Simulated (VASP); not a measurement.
# HfN (Fm-3m) in VASP: further runs

The runs below take HfN through single point, with LDA.

All numbers are computed with VASP 6.6.1; they aren't measurements. Logs are shortened: lines on timing, memory, paths and dates and some standing lists are left out, and cuts for length are marked.

## 1. The cell of the first run

The structure is cubic, space group Fm-3m (No. 225). Conventional cell: a = 4.512 Å, b = 4.512 Å, c = 4.512 Å, α = 90.00°, β = 90.00°, γ = 90.00°. Hf (site symmetry m-3m) has 6 N at 2.26 Å within 3.0 Å. Within 3.0 Å of N (site symmetry m-3m) lie 6 Hf at 2.26 Å.

## 2. Single point, LDA

The input, INCAR:

```
SYSTEM = HfN
PREC = Accurate
ENCUT = 600
EDIFF = 1E-6
ISMEAR = 0
SIGMA = 0.1
LREAL = .False.
LASPH = .True.
NELM = 120
ALGO = Normal
ISIF = 2
LWAVE = .False.
LCHARG = .False.
NBANDS = 14
GGA_COMPAT = .False.
```

The input, KPOINTS:

```
Automatic mesh
0
Gamma
  8 8 8
  0 0 0
```

The input, POSCAR:

```
HfN
1.0
    0.0000000000      2.2558601200      2.2558601200
    2.2558601200      0.0000000000      2.2558601200
    2.2558601200      2.2558601200      0.0000000000
Hf N
1 1
Direct
    0.0000000000      0.0000000000      0.0000000000
    0.5000000000      0.5000000000      0.5000000000
```

Potentials or basis: VASP PAW LDA potentials, release 64 (Hf_pv, N).

The run is started by

```console
cat potpaw_LDA.64/Hf_pv/POTCAR potpaw_LDA.64/N/POTCAR > POTCAR
mpirun -np 1 vasp_std > vasp.out
```

OUTCAR:

```text
SYSTEM = HfN
   PREC = Accurate
   ENCUT = 600
   EDIFF = 1E-6
   ISMEAR = 0
   LREAL = .False.
   LASPH = .True.
   NELM = 120
   ISIF = 2

 ion  position               nearest neighbor table
   1  0.000  0.000  0.000-   2 2.26   2 2.26   2 2.26   2 2.26   2 2.26   2 2.26
   2  0.500  0.500  0.500-   1 2.26   1 2.26   1 2.26   1 2.26   1 2.26   1 2.26

  LATTYP: Found a face centered cubic cell.
 ALAT       =     4.5117202400

  Lattice vectors:

 A1 = (   0.0000000000,   2.2558601200,   2.2558601200)
 A2 = (   2.2558601200,   0.0000000000,   2.2558601200)
 A3 = (   2.2558601200,   2.2558601200,   0.0000000000)

Analysis of symmetry for initial positions (statically):
=====================================================================
 Subroutine PRICEL returns:
 Original cell was already a primitive cell.

 Routine SETGRP: Setting up the symmetry group for a
 face centered cubic supercell.

 Subroutine GETGRP returns: Found 48 space group operations
 (whereof 48 operations were pure point group operations)
 out of a pool of 48 trial point group operations.

The static configuration has the point symmetry O_h .

Analysis of symmetry for dynamics (positions and initial velocities):
=====================================================================
 Subroutine PRICEL returns:
 Original cell was already a primitive cell.

 Routine SETGRP: Setting up the symmetry group for a
 face centered cubic supercell.

 Subroutine GETGRP returns: Found 48 space group operations
 (whereof 48 operations were pure point group operations)
 out of a pool of 48 trial point group operations.

The dynamic configuration has the point symmetry O_h .

 Subroutine INISYM returns: Found 48 space group operations
 (whereof 48 operations are pure point group operations),
 and found     1 'primitive' translations

----------------------------------------------------------------------------------------

                                     Primitive cell

  volume of cell :      22.9597

  direct lattice vectors                    reciprocal lattice vectors
     0.000000000  2.255860120  2.255860120    -0.221644948  0.221644948  0.221644948
     2.255860120  0.000000000  2.255860120     0.221644948 -0.221644948  0.221644948
     2.255860120  2.255860120  0.000000000     0.221644948  0.221644948 -0.221644948

  length of vectors
     3.190267977  3.190267977  3.190267977     0.383900312  0.383900312  0.383900312

  position of ions in fractional coordinates (direct lattice)
     0.000000000  0.000000000  0.000000000
     0.500000000  0.500000000  0.500000000

  ion indices of the primitive-cell ions
   primitive index   ion index
                 1           1
                 2           2

----------------------------------------------------------------------------------------

 KPOINTS: Automatic mesh

Automatic generation of k-mesh.
 Grid dimensions read from file:
 generate k-points for:    8    8    8

 Generating k-lattice:

  Cartesian coordinates                     Fractional coordinates (reciprocal lattice)
    -0.027705619  0.027705619  0.027705619     0.125000000  0.000000000  0.000000000
     0.027705619 -0.027705619  0.027705619     0.000000000  0.125000000  0.000000000
     0.027705619  0.027705619 -0.027705619     0.000000000  0.000000000  0.125000000

  Length of vectors
     0.047987539  0.047987539  0.047987539

  Shift w.r.t. Gamma in fractional coordinates (k-lattice)
     0.000000000  0.000000000  0.000000000

 Subroutine IBZKPT returns following result:
 ===========================================

 Found     29 irreducible k-points:

 Following reciprocal coordinates:
            Coordinates               Weight
  0.000000  0.000000  0.000000      1.000000
  0.125000  0.000000  0.000000      8.000000
  0.250000  0.000000  0.000000      8.000000
  0.375000  0.000000  0.000000      8.000000
  0.500000  0.000000  0.000000      4.000000
  0.125000  0.125000  0.000000      6.000000
[... 16 lines left out ...]
  0.500000  0.250000  0.125000     48.000000
 -0.375000  0.250000  0.125000     24.000000
 [... further k-points ...]
   k-points           NKPTS =     29   k-points in BZ     NKDIM =     29   number of bands    NBANDS=     14
   number of dos      NEDOS =    301   number of ions     NIONS =      2
   total plane-waves  NPLWV =  21952
   dimension x,y,z NGX =    28 NGY =   28 NGZ =   28
   dimension x,y,z NGXF=    56 NGYF=   56 NGZF=   56
   ions per type =               1   1
   NGX,Y,Z   is equivalent  to a cutoff of  14.59, 14.59, 14.59 a.u.
   NGXF,Y,Z  is equivalent  to a cutoff of  29.18, 29.18, 29.18 a.u.
 SYSTEM =  HfN
   PREC   = accura    normal or accurate (medium, high low for compatibility)
   ISTART =      0    job   : 0-new  1-cont  2-samecut
   ICHARG =      2    charge: 1-file 2-atom 10-const
   ISPIN  =      1    spin polarized calculation?
   LNONCOLLINEAR =      F non collinear calculations
   LSORBIT =      F    spin-orbit coupling
   LASPH  =      T    aspherical Exc in radial PAW
   ENCUT  =  600.0 eV  44.10 Ry    6.64 a.u.   6.37  6.37  6.37*2*pi/ulx,y,z
   NELM   =    120;   NELMIN=  2; NELMDL= -5     # of ELM steps
   EDIFF  = 0.1E-05   stopping-criterion for ELM
   LREAL  =      F    real-space projection
   EDIFFG = 0.1E-04   stopping-criterion for IOM
   NSW    =      0    number of steps for IOM
   IBRION =     -1    ionic relax: 0-MD 1-quasi-New 2-CG
   NFREE  =      0    steps in history (QN), initial steepest desc. (CG)
   ISIF   =      2    stress and relaxation
   ISYM   =      2    0-nonsym 1-usesym 2-fastsym
   POTIM  = 0.5000    time-step for ionic-motion
   TEBEG  =    0.0;   TEEND  =   0.0 temperature during run
   PSTRESS=    0.0 pullay stress
   NELECT =      15.0000    total number of electrons
   NUPDOWN=      -1.0000    fix difference up-down
   EMIN   =  10.00;   EMAX   =-10.00  energy-range for DOS
   EFERMI =   0.00;   METHOD = LEGACY
   ISMEAR =     0;   SIGMA  =   0.10  broadening in eV -4-tet -1-fermi 0-gaus
   EFERMI_NEDOS =   21; number of points for ismear=-14 and -15
   IALGO  =     38    algorithm
   IMIX   =      4    mixing-type and parameters
     AMIX     =   0.40;   BMIX     =  1.00
     AMIX_MAG =   1.60;   BMIX_MAG =  1.00
  volume/ion in A,a.u.               =      11.48        77.47
  Fermi-wavevector in a.u.,A,eV,Ry     =   1.420528  2.684408 27.455188  2.017899
  Thomas-Fermi vector in A             =   2.541434
   LORBIT       =      0    0 simple, 1 ext, 2 COOP (PROOUT), +10 PAW based schemes
   GGA     = CA    functional components
   LHFCALC =     F    Hartree Fock is set to
   AEXX    =    0.0000 exact exchange contribution
   IVDW    =     0    specifies the selected vdW correction
   LEPSILON=     F    determine dielectric tensor
   LRPA    =     F    only Hartree local field effects (RPA)
 non-spin polarized calculation
 Gauss-broadening in eV      SIGMA  =   0.10
  energy-cutoff  :      600.00
  volume of cell :       22.96
 maximum number of plane-waves:       778
 NGX is ok and might be reduce to    28

 number of electron      15.0000002 magnetization

 Free energy of the ion-electron system (eV)
  ---------------------------------------------------
  ext. energy  EPLUGINS =         0.00000000
  ---------------------------------------------------
  free energy    TOTEN  =       -23.83300771 eV

  energy without entropy =      -23.82866000  energy(sigma->0) =      -23.83083385

 E-fermi :   8.2169     XC(G=0): -13.0018

 val. band max:        8.1718647514   @ k =   0.1250   0.0000   0.0000
 cond. band min:       8.2321091539   @ k =   0.3750   0.1250   0.0000
 fundamental gap:      0.0602444025
 Fermi energy:         8.2168512089

 k-point     1 :       0.0000    0.0000    0.0000
  band No.  band energies     occupation
      1     -22.6994      2.00000
      2     -22.6994      2.00000
      3     -22.6994      2.00000
      4      -9.0173      2.00000
      5       5.2882      2.00000
      6       5.2882      2.00000
      7       5.2882      2.00000
      8       7.8335      2.00000
      9       7.8335      2.00000
     10       7.8335      2.00000
     11      10.1438      0.00000
     12      10.1438      0.00000
     13      10.2636      0.00000
     14      17.8907      0.00000

 k-point     2 :       0.1250    0.0000    0.0000
  band No.  band energies     occupation
      1     -22.8585      2.00000
      2     -22.7127      2.00000
      3     -22.7127      2.00000
      4      -8.6547      2.00000
      5       3.9670      2.00000
      6       4.4801      2.00000
      7       4.4801      2.00000
      8       8.1719      1.47536
      9       8.3286      0.11386
     10       8.3286      0.11386
     11      11.2683      0.00000
     12      11.2689      0.00000
     13      11.2689      0.00000
     14      19.0537      0.00000

 k-point     3 :       0.2500    0.0000    0.0000
  band No.  band energies     occupation
      1     -23.2214      2.00000
      2     -22.7446      2.00000
      3     -22.7446      2.00000
      4      -7.7372      2.00000
      5       1.8530      2.00000
      6       3.2368      2.00000
      7       3.2368      2.00000
      8       8.8132      0.00000
      9       9.5308      0.00000
     10       9.5308      0.00000
     11      13.0476      0.00000
     12      13.5571      0.00000
     13      13.5571      0.00000
     14      19.5761      0.00000
[... 324 lines left out ...]
 k-point    23 :       0.5000    0.2500    0.1250
  band No.  band energies     occupation
      1     -23.4602      2.00000
      2     -23.0146      2.00000
      3     -22.8447      2.00000
      4      -6.9463      2.00000
      5       0.7350      2.00000
      6       2.5361      2.00000
      7       2.9812      2.00000
      8       8.4763      0.00024
      9      11.7395      0.00000
     10      11.9757      0.00000
     11      13.2576      0.00000
     12      15.5254      0.00000
     13      17.4081      0.00000
     14      19.3640      0.00000

 k-point    24 :      -0.3750    0.2500    0.1250
  band No.  band energies     occupation
      1     -23.5345      2.00000
      2     -23.0386      2.00000
      3     -22.8740      2.00000
      4      -6.7460      2.00000
      5       0.5428      2.00000
      6       2.5276      2.00000
      7       2.5708      2.00000
      8       9.8806      0.00000
      9      10.2965      0.00000
     10      12.5805      0.00000
     11      14.6673      0.00000
     12      16.0166      0.00000
     13      17.6868      0.00000
     14      18.9207      0.00000

 [... further k-points ...]

------------------------ aborting loop because EDIFF is reached ----------------------------------------

  FORCE on cell =-STRESS in cart. coord.  units (eV):
  Direction    XX          YY          ZZ          XY          YZ          ZX
  --------------------------------------------------------------------------------------
  -------------------------------------------------------------------------------------
  Total       -1.3370909     -1.3370909     -1.3370909      0.0000000     -0.0000000      0.0000000
  in kB      -93.3050212    -93.3050212    -93.3050212      0.0000000     -0.0000000      0.0000000
  external PRESSURE =     -93.3050212 kB  Pullay stress =       0.0000000 kB

 VOLUME and BASIS-vectors are now :
 -----------------------------------------------------------------------------
  energy-cutoff  :      600.00
  volume of cell :       22.96
      direct lattice vectors                 reciprocal lattice vectors
     0.000000000  2.255860120  2.255860120    -0.221644948  0.221644948  0.221644948
     2.255860120  0.000000000  2.255860120     0.221644948 -0.221644948  0.221644948
     2.255860120  2.255860120  0.000000000     0.221644948  0.221644948 -0.221644948

 POSITION                                       TOTAL-FORCE (eV/Angst)
 -----------------------------------------------------------------------------------
      0.00000      0.00000      0.00000         0.000000      0.000000      0.000000
      2.25586      2.25586      2.25586         0.000000      0.000000     -0.000000
 -----------------------------------------------------------------------------------
    total drift:                                0.000000      0.000000      0.000000

  FREE ENERGIE OF THE ION-ELECTRON SYSTEM (eV)
  ---------------------------------------------------
  free  energy   TOTEN  =       -23.8330077054 eV

  energy  without entropy=      -23.8286599982  energy(sigma->0) =      -23.83083385
```

Run time: 20 s. Hardware: 1 thread of Intel Xeon 8481C, shared host; peak memory 0.15 GiB.

Results:

```
Free energy            : -23.8330 eV
Pressure               : -9.3 GPa
Band gap on the k mesh : zero (an odd number of electrons rules out a gap without spin polarisation)
```

Caveat: the cell stands under tension; spin-orbit coupling is left out, which moves the levels of the heavy elements; an odd number of electrons without spin polarisation forces a metal; a magnetic or distorted state may lie lower.

[end of part 1 of 2]

The gap in the log of VASP goes by the Fermi energy; the results here count the filled bands.